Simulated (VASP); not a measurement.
# MoW3 (P4/mmm) in VASP: further runs

Runs on MoW3. Level: PBE. Tasks: single point.

Everything below comes from runs of VASP 6.6.1. Logs are shortened: lines on timing, memory, paths and dates and some standing lists are left out, and cuts for length are marked.

## (1) The cell of the first run

It takes space group P4/mmm (No. 123, tetragonal). The conventional cell has a = 3.177 Å, b = 3.177 Å, c = 6.356 Å, α = 90.00°, β = 90.00°, γ = 90.00°. Mo (site symmetry 4/mmm) has 10 W at 2.75 to 3.18 Å and 4 Mo at 3.18 Å within 3.6 Å. Within 3.6 Å of W (site symmetry 4mm) lie 4 Mo at 2.75 Å and 10 W at 2.75 to 3.19 Å. W (site symmetry 4/mmm) has 12 W at 2.75 to 3.18 Å and 2 Mo at 3.18 Å within 3.6 Å.

## (2) Single point, PBE

File INCAR:

```
ALGO = Normal
EDIFF = 1E-6
ENCUT = 500
GGA = PE
GGA_COMPAT = F
ISIF = 2
ISMEAR = 0
LASPH = T
LCHARG = F
LREAL = F
LWAVE = F
NBANDS = 36
NELM = 120
PREC = Accurate
SIGMA = 0.2
```

File KPOINTS:

```
k-points
0
Gamma
  6 6 3
```

File POSCAR:

```
MoW3
1.0
    3.1766439716      0.0000000000      0.0000000000
    0.0000000000      3.1766439716      0.0000000000
    0.0000000000      0.0000000000      6.3557055232
Mo W
1 3
Direct
    0.0000000000      0.0000000000      0.0000000000
    0.5000000000      0.5000000000      0.2492874114
    0.0000000000      0.0000000000      0.5000000000
    0.5000000000      0.5000000000      0.7507125886
```

Potentials or basis: VASP PAW PBE potentials, release 64 (Mo_sv, W_sv).

Started as:

```
cat potpaw_PBE.64/Mo_sv/POTCAR potpaw_PBE.64/W_sv/POTCAR > POTCAR
mpirun -np 1 vasp_std > vasp.out
```

OUTCAR:

```text
EDIFF = 1E-6
   ENCUT = 500
   GGA = PE
   ISIF = 2
   ISMEAR = 0
   LASPH = T
   LREAL = F
   NELM = 120
   PREC = Accurate

 ion  position               nearest neighbor table
   1  0.000  0.000  0.000-   2 2.75   4 2.75   2 2.75   4 2.75   2 2.75   4 2.75   2 2.75   4 2.75
                             3 3.18   3 3.18
   2  0.500  0.500  0.249-   1 2.75   1 2.75   1 2.75   1 2.75   3 2.75   3 2.75   3 2.75   3 2.75
                             4 3.17   4 3.19
   3  0.000  0.000  0.500-   2 2.75   4 2.75   2 2.75   4 2.75   2 2.75   4 2.75   2 2.75   4 2.75
                             1 3.18   1 3.18
   4  0.500  0.500  0.751-   1 2.75   1 2.75   1 2.75   1 2.75   3 2.75   3 2.75   3 2.75   3 2.75
                             2 3.17   2 3.19

  LATTYP: Found a simple tetragonal cell.
 ALAT       =     3.1766439716
 C/A-ratio  =     2.0007610485

  Lattice vectors:

 A1 = (   3.1766439716,   0.0000000000,   0.0000000000)
 A2 = (   0.0000000000,   3.1766439716,   0.0000000000)
 A3 = (   0.0000000000,   0.0000000000,   6.3557055232)

Analysis of symmetry for initial positions (statically):
=====================================================================
 Subroutine PRICEL returns:
 Original cell was already a primitive cell.

 Routine SETGRP: Setting up the symmetry group for a
 simple tetragonal supercell.

 Subroutine GETGRP returns: Found 16 space group operations
 (whereof 16 operations were pure point group operations)
 out of a pool of 16 trial point group operations.

The static configuration has the point symmetry D_4h.

Analysis of symmetry for dynamics (positions and initial velocities):
=====================================================================
 Subroutine PRICEL returns:
 Original cell was already a primitive cell.

 Routine SETGRP: Setting up the symmetry group for a
 simple tetragonal supercell.

 Subroutine GETGRP returns: Found 16 space group operations
 (whereof 16 operations were pure point group operations)
 out of a pool of 16 trial point group operations.

The dynamic configuration has the point symmetry D_4h.

 Subroutine INISYM returns: Found 16 space group operations
 (whereof 16 operations are pure point group operations),
 and found     1 'primitive' translations

----------------------------------------------------------------------------------------

                                     Primitive cell

  volume of cell :      64.1358

  direct lattice vectors                    reciprocal lattice vectors
     3.176643972  0.000000000  0.000000000     0.314797632  0.000000000  0.000000000
     0.000000000  3.176643972  0.000000000     0.000000000  0.314797632  0.000000000
     0.000000000  0.000000000  6.355705523     0.000000000  0.000000000  0.157338945

  length of vectors
     3.176643972  3.176643972  6.355705523     0.314797632  0.314797632  0.157338945

  position of ions in fractional coordinates (direct lattice)
     0.000000000  0.000000000  0.000000000
     0.500000000  0.500000000  0.249287411
     0.000000000  0.000000000  0.500000000
     0.500000000  0.500000000  0.750712589

  ion indices of the primitive-cell ions
   primitive index   ion index
                 1           1
                 2           2
                 3           3
                 4           4

----------------------------------------------------------------------------------------

 KPOINTS: k-points

Automatic generation of k-mesh.
 Grid dimensions read from file:
 generate k-points for:    6    6    3

 Generating k-lattice:

  Cartesian coordinates                     Fractional coordinates (reciprocal lattice)
     0.052466272  0.000000000  0.000000000     0.166666667  0.000000000  0.000000000
     0.000000000  0.052466272  0.000000000     0.000000000  0.166666667  0.000000000
     0.000000000  0.000000000  0.052446315     0.000000000  0.000000000  0.333333333

  Length of vectors
     0.052466272  0.052466272  0.052446315

  Shift w.r.t. Gamma in fractional coordinates (k-lattice)
     0.000000000  0.000000000  0.000000000

 Subroutine IBZKPT returns following result:
 ===========================================

 Found     20 irreducible k-points:

 Following reciprocal coordinates:
            Coordinates               Weight
  0.000000  0.000000  0.000000      1.000000
  0.166667  0.000000  0.000000      4.000000
  0.333333  0.000000  0.000000      4.000000
  0.500000  0.000000  0.000000      2.000000
  0.166667  0.166667  0.000000      4.000000
  0.333333  0.166667  0.000000      8.000000
[... 12 lines left out ...]
  0.500000  0.333333  0.333333      8.000000
  0.500000  0.500000  0.333333      2.000000
   k-points           NKPTS =     20   k-points in BZ     NKDIM =     20   number of bands    NBANDS=     36
   number of dos      NEDOS =    301   number of ions     NIONS =      4
   total plane-waves  NPLWV =  27648
   dimension x,y,z NGX =    24 NGY =   24 NGZ =   48
[... 26 lines left out ...]
   NUPDOWN=      -1.0000    fix difference up-down
   EMIN   =  10.00;   EMAX   =-10.00  energy-range for DOS
   EFERMI =   0.00;   METHOD = LEGACY
   ISMEAR =     0;   SIGMA  =   0.20  broadening in eV -4-tet -1-fermi 0-gaus
   EFERMI_NEDOS =   21; number of points for ismear=-14 and -15
   IALGO  =     38    algorithm
   IMIX   =      4    mixing-type and parameters
     AMIX     =   0.40;   BMIX     =  1.00
     AMIX_MAG =   1.60;   BMIX_MAG =  1.00
  volume/ion in A,a.u.               =      16.03       108.20
  Fermi-wavevector in a.u.,A,eV,Ry     =   1.564722  2.956896 33.311896  2.448355
  Thomas-Fermi vector in A             =   2.667304
   LORBIT       =      0    0 simple, 1 ext, 2 COOP (PROOUT), +10 PAW based schemes
   GGA     = PE    functional components
   LHFCALC =     F    Hartree Fock is set to
   AEXX    =    0.0000 exact exchange contribution
   IVDW    =     0    specifies the selected vdW correction
   LEPSILON=     F    determine dielectric tensor
   LRPA    =     F    only Hartree local field effects (RPA)
 non-spin polarized calculation
 Gauss-broadening in eV      SIGMA  =   0.20
  energy-cutoff  :      500.00
  volume of cell :       64.14
 maximum number of plane-waves:      1680
 NGX is ok and might be reduce to    24
   NGX = 11   NGY = 11   NGZ = 23

 number of electron      55.9999998 magnetization

 Free energy of the ion-electron system (eV)
  ---------------------------------------------------
  ext. energy  EPLUGINS =         0.00000000
  ---------------------------------------------------
  free energy    TOTEN  =       -49.88625526 eV

  energy without entropy =      -49.85338187  energy(sigma->0) =      -49.86981856

 E-fermi :  11.5116     XC(G=0): -13.4955

 val. band max:       11.4679656158   @ k =   0.1667   0.0000   0.3333
 cond. band min:      11.7210484118   @ k =   0.3333   0.0000   0.3333
 fundamental gap:      0.2530827960
 Fermi energy:        11.5116088146

 k-point     1 :       0.0000    0.0000    0.0000
  band No.  band energies     occupation
      1     -62.6754      2.00000
      2     -62.6225      2.00000
      3     -62.4953      2.00000
      4     -49.5186      2.00000
      5     -27.0696      2.00000
      6     -27.0283      2.00000
[... 28 lines left out ...]
     35      14.8775      0.00000
     36      14.9542      0.00000

 k-point     2 :       0.1667    0.0000    0.0000
  band No.  band energies     occupation
      1     -62.6646      2.00000
      2     -62.6204      2.00000
      3     -62.5020      2.00000
      4     -49.5143      2.00000
      5     -27.1543      2.00000
      6     -27.1070      2.00000
[... 28 lines left out ...]
     35      14.4759      0.00000
     36      14.6350      0.00000

 k-point     3 :       0.3333    0.0000    0.0000
  band No.  band energies     occupation
      1     -62.6390      2.00000
      2     -62.6161      2.00000
      3     -62.5193      2.00000
      4     -49.5056      2.00000
      5     -27.3041      2.00000
      6     -27.2484      2.00000
[... 28 lines left out ...]
     35      14.4091      0.00000
     36      15.0312      0.00000
[... 586 lines left out ...]
 k-point    19 :       0.5000    0.3333    0.3333
  band No.  band energies     occupation
      1     -62.6140      2.00000
      2     -62.6098      2.00000
      3     -62.5252      2.00000
      4     -49.4868      2.00000
      5     -27.3044      2.00000
      6     -27.2658      2.00000
[... 28 lines left out ...]
     35      14.6613      0.00000
     36      14.6916      0.00000

 k-point    20 :       0.5000    0.5000    0.3333
  band No.  band energies     occupation
      1     -62.6118      2.00000
      2     -62.6077      2.00000
      3     -62.5231      2.00000
      4     -49.4819      2.00000
      5     -27.3370      2.00000
      6     -27.3370      2.00000
[... 28 lines left out ...]
     35      14.7061      0.00000
     36      14.7071      0.00000

------------------------ aborting loop because EDIFF is reached ----------------------------------------

  FORCE on cell =-STRESS in cart. coord.  units (eV):
  Direction    XX          YY          ZZ          XY          YZ          ZX
  --------------------------------------------------------------------------------------
  -------------------------------------------------------------------------------------
  Total        0.2459201      0.2459201      0.2112576      0.0000000      0.0000000      0.0000000
  in kB        6.1433292      6.1433292      5.2774249      0.0000000      0.0000000      0.0000000
  external PRESSURE =       5.8546944 kB  Pullay stress =       0.0000000 kB

 VOLUME and BASIS-vectors are now :
 -----------------------------------------------------------------------------
  energy-cutoff  :      500.00
  volume of cell :       64.14
      direct lattice vectors                 reciprocal lattice vectors
     3.176643972  0.000000000  0.000000000     0.314797632  0.000000000  0.000000000
     0.000000000  3.176643972  0.000000000     0.000000000  0.314797632  0.000000000
     0.000000000  0.000000000  6.355705523     0.000000000  0.000000000  0.157338945

 POSITION                                       TOTAL-FORCE (eV/Angst)
 -----------------------------------------------------------------------------------
      0.00000      0.00000      0.00000        -0.000000     -0.000000      0.000000
      1.58832      1.58832      1.58440        -0.000000      0.000000     -0.002295
      0.00000      0.00000      3.17785        -0.000000     -0.000000      0.000000
      1.58832      1.58832      4.77131         0.000000     -0.000000      0.002295
 -----------------------------------------------------------------------------------
    total drift:                                0.000000     -0.000000      0.000000

  FREE ENERGIE OF THE ION-ELECTRON SYSTEM (eV)
  ---------------------------------------------------
  free  energy   TOTEN  =       -49.8862552560 eV

  energy  without entropy=      -49.8533818690  energy(sigma->0) =      -49.86981856
```

It took 67 s on 1 thread of Intel Xeon 8259CL, shared host; peak memory 0.16 GiB.

Results:

```
Free energy            : -49.8863 eV
Pressure               : 0.6 GPa
Band gap on the k mesh : zero (bands 28 and 29 overlap by 1.33 eV)
```

Forces on the atoms (eV/Å):
```
Mo   0.000  0.000  0.000
W    0.000  0.000 -0.002
W    0.000  0.000  0.000
W    0.000  0.000  0.002
```

Stress tensor (GPa, compression positive):
```
0.61 0.00 0.00
0.00 0.61 0.00
0.00 0.00 0.53
```

Caveat: spin-orbit coupling is left out, which moves the levels of the heavy elements.

## (3) Single point, PBE

This run uses another cell than the first one, of 18.13 Å³/atom.

File INCAR:

```
SYSTEM = MoW3
  PREC = Accurate
  ENCUT = 500
  EDIFF = 1E-6
  ISMEAR = 0
  SIGMA = 0.2
  LREAL = .False.
  LASPH = .True.
  NELM = 120
  ALGO = Normal
  ISIF = 2
  LWAVE = .False.
  LCHARG = .True.
  GGA = PE
  LELF = .True.
  LVHAR = .True.
  NBANDS = 36
  GGA_COMPAT = .False.
```

File KPOINTS:

```
Automatic mesh
0
Gamma
  7 7 3
  0 0 0
```

File POSCAR:

```
MoW3
1.0
    2.6363194141      0.0000000000      0.0000000000
    0.0000000000      2.6363194141      0.0000000000
    0.0000000000      0.0000000000     10.4352763482
Mo W
1 3
Direct
    0.0000000000      0.0000000000      0.0000000000
    0.0000000000      0.0000000000      0.7514150222
    0.0000000000      0.0000000000      0.2485849778
    0.0000000000      0.0000000000      0.5000000000
```

Potentials or basis: VASP PAW PBE potentials, release 64 (Mo_sv, W_sv).

Started as:

```
cat potpaw_PBE.64/Mo_sv/POTCAR potpaw_PBE.64/W_sv/POTCAR > POTCAR
mpirun -np 1 vasp_std > vasp.out
```

It took 64 s on 1 thread of Intel Xeon 8259CL, shared host; peak memory 0.17 GiB.

It converged, with:

```
Free energy            : -44.1380 eV
Pressure               : 0.3 GPa
Band gap on the k mesh : zero (bands 28 and 29 overlap by 1.65 eV)
```

Stress tensor (GPa, compression positive):
```
-0.07  0.00  0.00
 0.00 -0.07  0.00
 0.00  0.00  0.98
```

Levels at points of the mesh, in eV from the Fermi level:
```tsv
k point	band 25	band 26	band 27	band 28	band 29	band 30	band 31	band 32
(0.00, 0.00, 0.00)	-3.20	-2.18	-2.10	-0.35	0.79	0.79	2.22	2.22
```

Caveat: spin-orbit coupling is left out, which moves the levels of the heavy elements.

## (4) Single point, PBE

File INCAR:

```
PREC = Accurate
ENCUT = 500
EDIFF = 1E-6
ISMEAR = 0
SIGMA = 0.2
LREAL = False
LASPH = True
NELM = 120
ALGO = Normal
ISIF = 2
LWAVE = False
LCHARG = False
GGA = PE
NBANDS = 36
GGA_COMPAT = False
```

File KPOINTS:

```
regular mesh
0
Gamma
  4 4 6
```

File POSCAR:

```
MoW3
1.0
    4.4789307969      0.0000000000      0.0000000000
    0.0000000000      4.4789307969      0.0000000000
    0.0000000000      0.0000000000      3.1983272922
Mo W
1 3
Direct
    0.5000000000      0.5000000000      0.5000000000
    0.0000000000      0.0000000000      0.5000000000
    0.0000000000      0.5000000000      0.0000000000
    0.5000000000      0.0000000000      0.0000000000
```

Started as:

```
cat potpaw_PBE.64/Mo_sv/POTCAR potpaw_PBE.64/W_sv/POTCAR > POTCAR
mpirun -np 1 vasp_std > vasp.out
```

Run time: 64 s. Hardware: 1 thread of Intel Xeon 8259CL, shared host; peak memory 0.17 GiB.

The run converged. Its results:

| Property | Result |
| --- | --- |
| Free energy | -49.8429 eV |
| Pressure | 0.8 GPa |
| Band gap on the k mesh | zero (bands 28 and 29 overlap by 1.51 eV) |

Stress tensor (GPa, compression positive):
```
 1.21  0.00  0.00
 0.00  1.21  0.00
 0.00  0.00 -0.05
```

Levels at points of the mesh, in eV from the Fermi level:
| k point | band 24 | band 25 | band 26 | band 27 | band 28 | band 29 | band 30 | band 31 | band 32 | band 33 |
| --- | --- | --- | --- | --- | --- | --- | --- | --- | --- | --- |
| (0.00, 0.00, 0.00) | -1.35 | -1.35 | -1.23 | 0.84 | 0.84 | 1.81 | 1.81 | 2.06 | 2.28 | 2.75 |
| (0.50, 0.00, 0.00) | -2.62 | -1.86 | -1.76 | -0.93 | -0.75 | 0.12 | 0.15 | 1.13 | 1.34 | 1.46 |
| (0.50, 0.50, 0.00) | -2.72 | -0.81 | -0.78 | -0.78 | -0.66 | -0.56 | -0.52 | -0.52 | -0.52 | 1.01 |
| (0.00, 0.00, 0.50) | -2.85 | -2.82 | -2.78 | -0.64 | -0.64 | -0.48 | -0.48 | 1.04 | 1.32 | 2.42 |
| (0.50, 0.00, 0.50) | -3.09 | -2.29 | -2.19 | -2.15 | -2.05 | 1.38 | 1.49 | 1.78 | 1.83 | 2.25 |
| (0.50, 0.50, 0.50) | -3.46 | 0.57 | 0.77 | 0.77 | 0.95 | 1.57 | 1.81 | 1.89 | 1.89 | 2.62 |

Caveat: spin-orbit coupling is left out, which moves the levels of the heavy elements.

## (5) Single point, PBE

File INCAR:

```
ALGO = Normal ; EDIFF = 1E-6
ENCUT = 500 ; GGA = PE
GGA_COMPAT = False ; ISIF = 2
ISMEAR = 0 ; LASPH = True
LCHARG = False ; LREAL = False
LWAVE = False ; NBANDS = 36
NELM = 120 ; PREC = Accurate
SIGMA = 0.1
```

File KPOINTS:

```
k-points
0
Gamma
  4 4 6
```

POSCAR is that of step 4.

Started as:

```
cat potpaw_PBE.64/Mo_sv/POTCAR potpaw_PBE.64/W_sv/POTCAR > POTCAR
mpirun -np 1 vasp_std > vasp.out
```

It took 54 s on 1 thread of Intel Xeon 8259CL, shared host; peak memory 0.17 GiB.

The run converged. Its results:

```
Free energy            : -49.8214 eV
Pressure               : 0.7 GPa
Band gap on the k mesh : zero (bands 28 and 29 overlap by 1.50 eV)
```

Stress tensor (GPa, compression positive):
```
 1.28  0.00  0.00
 0.00  1.28  0.00
 0.00  0.00 -0.33
```

Levels at points of the mesh, in eV from the Fermi level:
| k point | band 24 | band 25 | band 26 | band 27 | band 28 | band 29 | band 30 | band 31 | band 32 | band 33 |
| --- | --- | --- | --- | --- | --- | --- | --- | --- | --- | --- |
| (0.00, 0.00, 0.00) | -1.39 | -1.39 | -1.27 | 0.80 | 0.80 | 1.77 | 1.77 | 2.03 | 2.24 | 2.72 |
| (0.50, 0.00, 0.00) | -2.65 | -1.89 | -1.80 | -0.97 | -0.78 | 0.08 | 0.12 | 1.10 | 1.30 | 1.43 |
| (0.50, 0.50, 0.00) | -2.76 | -0.84 | -0.81 | -0.81 | -0.70 | -0.59 | -0.56 | -0.56 | -0.55 | 0.98 |
| (0.00, 0.00, 0.50) | -2.89 | -2.86 | -2.81 | -0.68 | -0.68 | -0.52 | -0.52 | 1.00 | 1.28 | 2.39 |
| (0.50, 0.00, 0.50) | -3.12 | -2.33 | -2.23 | -2.18 | -2.08 | 1.34 | 1.45 | 1.74 | 1.79 | 2.22 |
| (0.50, 0.50, 0.50) | -3.49 | 0.53 | 0.73 | 0.73 | 0.91 | 1.54 | 1.77 | 1.85 | 1.85 | 2.58 |

Caveat: spin-orbit coupling is left out, which moves the levels of the heavy elements.

## (6) Single point, PBE

File INCAR:

```
SYSTEM = MoW3
  ALGO = Normal
  EDIFF = 1E-6
  ENCUT = 500
  GGA = PE
  GGA_COMPAT = .False.
  ISIF = 2
  ISMEAR = 0
  LASPH = .True.
  LCHARG = .False.
  LREAL = .False.
  LWAVE = .False.
  NBANDS = 36
  NELM = 120
  PREC = Accurate
  SIGMA = 0.1
```

File KPOINTS:

```
k-points
0
Gamma
  6 6 4
  0 0 0
```

File POSCAR:

```
MoW3
1.0
    3.1766439716      0.0000000000      0.0000000000
    0.0000000000      3.1766439716      0.0000000000
    0.0000000000      0.0000000000      6.3557055232
Mo W
1 3
Direct
    0.0000000000      0.0000000000      0.0000000000
    0.5000000000      0.5000000000      0.2492874114
    0.0000000000      0.0000000000      0.5000000000
    0.5000000000      0.5000000000      0.7507125886
```

Potentials or basis: VASP PAW PBE potentials, release 64 (Mo_sv, W_sv).

Started as:

```
cat potpaw_PBE.64/Mo_sv/POTCAR potpaw_PBE.64/W_sv/POTCAR > POTCAR
mpirun -np 1 vasp_std > vasp.out
```

It took 55 s on 1 thread of Intel Xeon 8259CL, shared host; peak memory 0.17 GiB.

It converged, with:

| Property | Result |
| --- | --- |
| Free energy | -49.8349 eV |
| Pressure | 0.8 GPa |
| Largest force | 0.034 eV/Å |
| Band gap on the k mesh | zero (bands 28 and 29 overlap by 1.33 eV) |

Forces on the atoms (eV/Å):
```
Mo   0.000  0.000  0.000
W    0.000  0.000  0.034
W    0.000  0.000  0.000
W    0.000  0.000 -0.034
```

Stress tensor (GPa, compression positive):
```
-0.37  0.00  0.00
 0.00 -0.37  0.00
 0.00  0.00  2.99
```

Levels at points of the mesh, in eV from the Fermi level:
```csv
k point,band 26,band 27,band 28,band 29,band 30,band 31
"(0.00, 0.00, 0.00)",-1.30,-0.66,-0.66,-0.52,-0.52,1.02
"(0.50, 0.00, 0.00)",-0.68,-0.53,-0.52,0.80,0.81,1.01
"(0.50, 0.50, 0.00)",-2.85,0.81,0.81,1.78,1.98,2.23
"(0.00, 0.00, 0.50)",-1.28,-0.74,-0.55,0.14,0.29,1.61
"(0.50, 0.00, 0.50)",-1.93,-1.92,-1.91,0.76,0.79,1.03
"(0.50, 0.50, 0.50)",-1.15,-0.84,-0.84,2.02,2.23,2.41
```

Caveat: spin-orbit coupling is left out, which moves the levels of the heavy elements.

## (7) Summary

| cell | k mesh | smearing | gap on the mesh (eV) | pressure (GPa) |
| --- | --- | --- | --- | --- |
| a = 3.177, b = 3.177, c = 6.356 Å, 4 atoms, atomic positions A | 6 × 6 × 3 | gaussian 0.2 eV | none | 0.6 |
| a = 2.636, b = 2.636, c = 10.435 Å, 4 atoms, atomic positions B | 7 × 7 × 3 | gaussian 0.2 eV | none | 0.3 |
| a = 4.479, b = 4.479, c = 3.198 Å, 4 atoms, atomic positions C | 4 × 4 × 6 | gaussian 0.2 eV | none | 0.8 |
| a = 4.479, b = 4.479, c = 3.198 Å, 4 atoms, atomic positions C | 4 × 4 × 6 | gaussian 0.1 eV | none | 0.7 |
| a = 3.177, b = 3.177, c = 6.356 Å, 4 atoms, atomic positions A | 6 × 6 × 4 | gaussian 0.1 eV | none | 0.8 |

Alike in all rows: task single point; level PBE; potentials or basis VASP PAW PBE potentials, release 64 (Mo_sv, W_sv); no spin polarisation; cutoff (eV) 500.

Caveats: spin-orbit coupling is left out, which moves the levels of the heavy elements.

Total energies depend on the potentials used, so only differences within one code and one set of settings carry meaning.

The gap in the log of VASP goes by the Fermi energy; the results here count the filled bands.